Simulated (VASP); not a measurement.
# Sc2BSb3 (R-3m) in VASP: single point with PBE

Aim: the single point of Sc2BSb3 with PBE.

Everything below comes from runs of VASP 6.6.1. Logs are shortened: lines on timing, memory, paths and dates and some standing lists are left out, and cuts for length are marked.

## (1) The cell of the first run

The structure is trigonal, space group R-3m (No. 166). The conventional cell has a = 6.524 Å, b = 6.524 Å, c = 11.111 Å, α = 90.00°, β = 90.00°, γ = 120.00°. Within 3.9 Å of Sc (site symmetry 3m) lie 9 Sb at 2.92 to 3.58 Å and 4 Sc at 2.94 to 3.84 Å and 3 B at 3.79 Å. Within 3.5 Å of B (site symmetry -3m) lie 6 Sb at 2.64 Å. Sb (site symmetry 2/m) has 2 B at 2.64 Å and 6 Sc at 2.92 to 3.58 Å and 4 Sb at 3.26 Å within 3.6 Å.

The cell was generated, and may not be a known phase.

## (2) Single point, PBE

Contents of INCAR:

```
PREC = Accurate
ENCUT = 500
EDIFF = 1E-6
ISMEAR = 0
SIGMA = 0.2
LREAL = False
LASPH = True
NELM = 120
ALGO = Normal
ISIF = 2
LWAVE = False
LCHARG = False
GGA = PE
NBANDS = 29
GGA_COMPAT = False
```

Contents of KPOINTS:

```
Automatic mesh
0
Gamma
  4 4 4
```

Contents of POSCAR:

```
Sc2BSb3
1.0
    3.2622493474      1.8834605389      3.7036814931
   -3.2622493474      1.8834605389      3.7036814931
    0.0000000000     -3.7669210778      3.7036814931
Sc B Sb
2 1 3
Direct
    0.1323385368      0.1323385368      0.1323385368
    0.8676614632      0.8676614632      0.8676614632
    0.5000000000      0.5000000000      0.5000000000
    0.5000000000      0.5000000000      0.0000000000
    0.5000000000      0.0000000000      0.5000000000
    0.0000000000      0.5000000000      0.5000000000
```

Potentials or basis: VASP PAW PBE potentials, release 64 (Sc_sv, B, Sb).

Command:

```sh
$ cat potpaw_PBE.64/Sc_sv/POTCAR potpaw_PBE.64/B/POTCAR potpaw_PBE.64/Sb/POTCAR > POTCAR
$ mpirun -np 1 vasp_std > vasp.out
```

OUTCAR:

```text
PREC = Accurate
   ENCUT = 500
   EDIFF = 1E-6
   ISMEAR = 0
   LREAL = False
   LASPH = True
   NELM = 120
   ISIF = 2
   GGA = PE

 ion  position               nearest neighbor table
   1  0.132  0.132  0.132-   5 2.92   6 2.92   4 2.92   2 2.94   4 3.58   4 3.58   5 3.58   6 3.58
                             6 3.58   5 3.58
   2  0.868  0.868  0.868-   5 2.92   6 2.92   4 2.92   1 2.94   4 3.58   4 3.58   5 3.58   6 3.58
                             5 3.58   6 3.58
   3  0.500  0.500  0.500-   5 2.64   6 2.64   5 2.64   6 2.64   4 2.64   4 2.64
   4  0.500  0.500  0.000-   3 2.64   3 2.64   1 2.92   2 2.92   5 3.26   6 3.26   5 3.26   6 3.26
                             2 3.58   1 3.58   2 3.58   1 3.58
   5  0.500  0.000  0.500-   3 2.64   3 2.64   1 2.92   2 2.92   6 3.26   6 3.26   4 3.26   4 3.26
                             2 3.58   1 3.58   2 3.58   1 3.58
   6  0.000  0.500  0.500-   3 2.64   3 2.64   1 2.92   2 2.92   5 3.26   5 3.26   4 3.26   4 3.26
                             1 3.58   2 3.58   1 3.58   2 3.58

  LATTYP: Found a trigonal (rhomboedric) cell.
 ALAT       =     5.2827030021
 COS(alpha) =     0.2373032223

  Lattice vectors:

 A1 = (   3.2622493474,   1.8834605389,   3.7036814931)
 A2 = (  -3.2622493474,   1.8834605389,   3.7036814931)
 A3 = (   0.0000000000,  -3.7669210778,   3.7036814931)

Analysis of symmetry for initial positions (statically):
=====================================================================
 Subroutine PRICEL returns:
 Original cell was already a primitive cell.

 Routine SETGRP: Setting up the symmetry group for a
 trigonal (rhombohedral) supercell.

 Subroutine GETGRP returns: Found 12 space group operations
 (whereof 12 operations were pure point group operations)
 out of a pool of 12 trial point group operations.

The static configuration has the point symmetry D_3d.

Analysis of symmetry for dynamics (positions and initial velocities):
=====================================================================
 Subroutine PRICEL returns:
 Original cell was already a primitive cell.

 Routine SETGRP: Setting up the symmetry group for a
 trigonal (rhombohedral) supercell.

 Subroutine GETGRP returns: Found 12 space group operations
 (whereof 12 operations were pure point group operations)
 out of a pool of 12 trial point group operations.

The dynamic configuration has the point symmetry D_3d.

 Subroutine INISYM returns: Found 12 space group operations
 (whereof 12 operations are pure point group operations),
 and found     1 'primitive' translations

----------------------------------------------------------------------------------------

                                     Primitive cell

  volume of cell :     136.5396

  direct lattice vectors                    reciprocal lattice vectors
     3.262249347  1.883460539  3.703681493     0.153268480  0.088489598  0.090000540
    -3.262249347  1.883460539  3.703681493    -0.153268480  0.088489598  0.090000540
     0.000000000 -3.766921078  3.703681493     0.000000000 -0.176979197  0.090000540

  length of vectors
     5.282703002  5.282703002  5.282703002     0.198549070  0.198549070  0.198549070

  position of ions in fractional coordinates (direct lattice)
     0.132338537  0.132338537  0.132338537
     0.867661463  0.867661463  0.867661463
     0.500000000  0.500000000  0.500000000
     0.500000000  0.500000000  0.000000000
     0.500000000  0.000000000  0.500000000
     0.000000000  0.500000000  0.500000000

  ion indices of the primitive-cell ions
   primitive index   ion index
                 1           1
                 2           2
                 3           3
                 4           4
                 5           5
                 6           6

----------------------------------------------------------------------------------------

 KPOINTS: Automatic mesh

Automatic generation of k-mesh.
 Grid dimensions read from file:
 generate k-points for:    4    4    4

 Generating k-lattice:

  Cartesian coordinates                     Fractional coordinates (reciprocal lattice)
     0.038317120  0.022122400  0.022500135     0.250000000  0.000000000  0.000000000
    -0.038317120  0.022122400  0.022500135     0.000000000  0.250000000  0.000000000
     0.000000000 -0.044244799  0.022500135     0.000000000  0.000000000  0.250000000

  Length of vectors
     0.049637268  0.049637268  0.049637268

  Shift w.r.t. Gamma in fractional coordinates (k-lattice)
     0.000000000  0.000000000  0.000000000

 Subroutine IBZKPT returns following result:
 ===========================================

 Found     13 irreducible k-points:

 Following reciprocal coordinates:
            Coordinates               Weight
  0.000000  0.000000  0.000000      1.000000
  0.250000 -0.000000  0.000000      6.000000
  0.500000 -0.000000  0.000000      3.000000
  0.250000  0.250000  0.000000      6.000000
  0.500000  0.250000  0.000000     12.000000
 -0.250000  0.250000  0.000000      6.000000
  0.500000  0.500000  0.000000      3.000000
  0.250000  0.250000  0.250000      2.000000
  0.500000  0.250000  0.250000      6.000000
 -0.250000  0.250000  0.250000      6.000000
  0.500000  0.500000  0.250000      6.000000
 -0.250000  0.500000  0.250000      6.000000
  0.500000  0.500000  0.500000      1.000000
   k-points           NKPTS =     13   k-points in BZ     NKDIM =     13   number of bands    NBANDS=     29
   number of dos      NEDOS =    301   number of ions     NIONS =      6
   total plane-waves  NPLWV =  64000
   dimension x,y,z NGX =    40 NGY =   40 NGZ =   40
   dimension x,y,z NGXF=    80 NGYF=   80 NGZF=   80
   ions per type =               2   1   3
   NGX,Y,Z   is equivalent  to a cutoff of  12.59, 12.59, 12.59 a.u.
   NGXF,Y,Z  is equivalent  to a cutoff of  25.18, 25.18, 25.18 a.u.
 SYSTEM =  unknown system
   PREC   = accura    normal or accurate (medium, high low for compatibility)
   ISTART =      0    job   : 0-new  1-cont  2-samecut
   ICHARG =      2    charge: 1-file 2-atom 10-const
   ISPIN  =      1    spin polarized calculation?
   LNONCOLLINEAR =      F non collinear calculations
   LSORBIT =      F    spin-orbit coupling
   LASPH  =      T    aspherical Exc in radial PAW
   ENCUT  =  500.0 eV  36.75 Ry    6.06 a.u.   9.63  9.63  9.63*2*pi/ulx,y,z
   NELM   =    120;   NELMIN=  2; NELMDL= -5     # of ELM steps
   EDIFF  = 0.1E-05   stopping-criterion for ELM
   LREAL  =      F    real-space projection
   EDIFFG = 0.1E-04   stopping-criterion for IOM
   NSW    =      0    number of steps for IOM
   IBRION =     -1    ionic relax: 0-MD 1-quasi-New 2-CG
   NFREE  =      0    steps in history (QN), initial steepest desc. (CG)
   ISIF   =      2    stress and relaxation
   ISYM   =      2    0-nonsym 1-usesym 2-fastsym
   POTIM  = 0.5000    time-step for ionic-motion
   TEBEG  =    0.0;   TEEND  =   0.0 temperature during run
   PSTRESS=    0.0 pullay stress
   NELECT =      40.0000    total number of electrons
   NUPDOWN=      -1.0000    fix difference up-down
   EMIN   =  10.00;   EMAX   =-10.00  energy-range for DOS
   EFERMI =   0.00;   METHOD = LEGACY
   ISMEAR =     0;   SIGMA  =   0.20  broadening in eV -4-tet -1-fermi 0-gaus
   EFERMI_NEDOS =   21; number of points for ismear=-14 and -15
   IALGO  =     38    algorithm
   IMIX   =      4    mixing-type and parameters
     AMIX     =   0.40;   BMIX     =  1.00
     AMIX_MAG =   1.60;   BMIX_MAG =  1.00
  volume/ion in A,a.u.               =      22.76       153.57
  Fermi-wavevector in a.u.,A,eV,Ry     =   1.087281  2.054664 16.084548  1.182181
  Thomas-Fermi vector in A             =   2.223437
   LORBIT       =      0    0 simple, 1 ext, 2 COOP (PROOUT), +10 PAW based schemes
   GGA     = PE    functional components
   LHFCALC =     F    Hartree Fock is set to
   AEXX    =    0.0000 exact exchange contribution
   IVDW    =     0    specifies the selected vdW correction
   LEPSILON=     F    determine dielectric tensor
   LRPA    =     F    only Hartree local field effects (RPA)
 non-spin polarized calculation
 Gauss-broadening in eV      SIGMA  =   0.20
  energy-cutoff  :      500.00
  volume of cell :      136.54
 maximum number of plane-waves:      3482
 NGX is ok and might be reduce to    40
   NGX = 19   NGY = 19   NGZ = 19

 number of electron      39.9999993 magnetization

 Free energy of the ion-electron system (eV)
  ---------------------------------------------------
  ext. energy  EPLUGINS =         0.00000000
  ---------------------------------------------------
  free energy    TOTEN  =       -30.22312321 eV

  energy without entropy =      -30.13373988  energy(sigma->0) =      -30.17843154

 E-fermi :   7.1976     XC(G=0): -10.1642

 val. band max:        7.1759126787   @ k =   0.5000   0.2500   0.0000
 cond. band min:       7.2315116221   @ k =   0.5000   0.5000   0.0000
 fundamental gap:      0.0555989434
 Fermi energy:         7.1975745222

 k-point     1 :       0.0000    0.0000    0.0000
  band No.  band energies     occupation
      1     -42.9614      2.00000
      2     -42.9252      2.00000
      3     -21.6547      2.00000
      4     -21.6547      2.00000
      5     -21.6493      2.00000
      6     -21.6493      2.00000
[... 21 lines left out ...]
     28       9.5717      0.00000
     29       9.7373      0.00000

 k-point     2 :       0.2500   -0.0000    0.0000
  band No.  band energies     occupation
      1     -42.9609      2.00000
      2     -42.9257      2.00000
      3     -21.6683      2.00000
      4     -21.6538      2.00000
      5     -21.6500      2.00000
      6     -21.6372      2.00000
[... 21 lines left out ...]
     28       9.5298      0.00000
     29       9.6444      0.00000

 k-point     3 :       0.5000   -0.0000    0.0000
  band No.  band energies     occupation
      1     -42.9603      2.00000
      2     -42.9262      2.00000
      3     -21.6751      2.00000
      4     -21.6519      2.00000
      5     -21.6518      2.00000
      6     -21.6325      2.00000
[... 286 lines left out ...]
      5     -21.6361      2.00000
      6     -21.6265      2.00000
[... 21 lines left out ...]
     28       9.2763      0.00000
     29       9.3871      0.00000

 k-point    13 :       0.5000    0.5000    0.5000
  band No.  band energies     occupation
      1     -42.9578      2.00000
      2     -42.9286      2.00000
      3     -21.6814      2.00000
      4     -21.6814      2.00000
      5     -21.6287      2.00000
      6     -21.6241      2.00000
[... 21 lines left out ...]
     28       8.7946      0.00000
     29       9.0417      0.00000

------------------------ aborting loop because EDIFF is reached ----------------------------------------

  FORCE on cell =-STRESS in cart. coord.  units (eV):
  Direction    XX          YY          ZZ          XY          YZ          ZX
  --------------------------------------------------------------------------------------
  -------------------------------------------------------------------------------------
  Total       -0.3322536     -0.3322536     -0.3562627      0.0000000      0.0000000      0.0000000
  in kB       -3.8987171     -3.8987171     -4.1804435      0.0000000      0.0000000      0.0000000
  external PRESSURE =      -3.9926259 kB  Pullay stress =       0.0000000 kB

 VOLUME and BASIS-vectors are now :
 -----------------------------------------------------------------------------
  energy-cutoff  :      500.00
  volume of cell :      136.54
      direct lattice vectors                 reciprocal lattice vectors
     3.262249347  1.883460539  3.703681493     0.153268480  0.088489598  0.090000540
    -3.262249347  1.883460539  3.703681493    -0.153268480  0.088489598  0.090000540
     0.000000000 -3.766921078  3.703681493     0.000000000 -0.176979197  0.090000540

 POSITION                                       TOTAL-FORCE (eV/Angst)
 -----------------------------------------------------------------------------------
      0.00000      0.00000      1.47042         0.000000      0.000000      0.031591
      0.00000      0.00000      9.64063         0.000000      0.000000     -0.031591
      0.00000      0.00000      5.55552         0.000000      0.000000     -0.000000
      0.00000      1.88346      3.70368         0.000000     -0.000000     -0.000000
      1.63112     -0.94173      3.70368        -0.000000      0.000000     -0.000000
     -1.63112     -0.94173      3.70368        -0.000000      0.000000     -0.000000
 -----------------------------------------------------------------------------------
    total drift:                               -0.000000     -0.000000      0.000000

  FREE ENERGIE OF THE ION-ELECTRON SYSTEM (eV)
  ---------------------------------------------------
  free  energy   TOTEN  =       -30.2231232106 eV

  energy  without entropy=      -30.1337398783  energy(sigma->0) =      -30.17843154
```

Wall time 75 s (1 thread of Intel Xeon 8481C, shared host); peak memory 0.26 GiB.

What came out:

```
Free energy            : -30.2231 eV
Pressure               : -0.4 GPa
Largest force          : 0.032 eV/Å
Band gap on the k mesh : zero (bands 20 and 21 overlap by 0.51 eV)
```

Forces on the atoms (eV/Å):
```
Sc   0.000  0.000  0.032
Sc   0.000  0.000 -0.032
B    0.000  0.000  0.000
Sb   0.000  0.000  0.000
Sb   0.000  0.000  0.000
Sb   0.000  0.000  0.000
```

Caveat: spin-orbit coupling is left out, which moves the levels of the heavy elements.

The gap in the log of VASP goes by the Fermi energy; the results here count the filled bands.